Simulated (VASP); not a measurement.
**InAs: single point with PBE+D3(BJ)**

InAs, a slab with vacuum:

```
CELL_PARAMETERS angstrom
4.33535 0.00000 0.00000
-2.16768 3.75453 0.00000
0.00000 0.00000 18.83907
ATOMIC_POSITIONS crystal
In 0.33333 0.66667 0.27927
In 0.11111 0.22222 0.46594
As 0.66667 0.33333 0.23887
As 0.44444 0.88889 0.42536
```

This cell differs from its parent crystal: layers slid over each other, then relaxed in part.

```yaml
Program: VASP 6.6.1
Task: single point
Functional: PBE
Dispersion: D3(BJ)
Potentials_or_basis: VASP PAW PBE potentials, release 64 (In_d, As)
Cutoff: 400 eV
k_mesh: 6 × 6 × 1
Occupations: gaussian, width 0.05 eV
Spin: no spin polarisation
Dipole_correction: yes
Further_INCAR_settings: ALGO = Normal; EDIFF = 1e-06; NBANDS = 26; NELMDL = -8
```

The largest force is 0.269 eV/Å, the band gap on the k mesh is 0.42 eV and the dispersion energy per atom is -0.212 eV.

Forces on the atoms (eV/Å):
```
In   0.000 -0.049  0.001
In   0.000  0.125  0.007
As   0.000  0.194 -0.004
As   0.000 -0.269 -0.003
```

Levels at points of the mesh, in eV from the valence-band top:
```tsv
k point	band 15	band 16	band 17	band 18	band 19	band 20	band 21	band 22
(0.00, 0.00, 0.00)	-1.09	-1.05	-0.01	0.00	0.42	0.96	1.95	3.80
(0.50, 0.00, 0.00)	-2.40	-2.21	-1.17	-0.58	0.84	1.51	2.27	3.22
(0.00, 0.50, 0.00)	-2.29	-1.95	-1.14	-0.97	0.50	1.58	2.44	3.72
```

It took 3.4 min on 1 thread of Intel Xeon 8481C, with other jobs on the host, peak memory 0.33 GiB.

Caveat: the cell differs from its parent crystal (layers slid over each other, then relaxed in part); semilocal functionals underestimate gaps, and a narrow one can read as zero; spin-orbit coupling is left out, which moves the levels of the heavy elements.
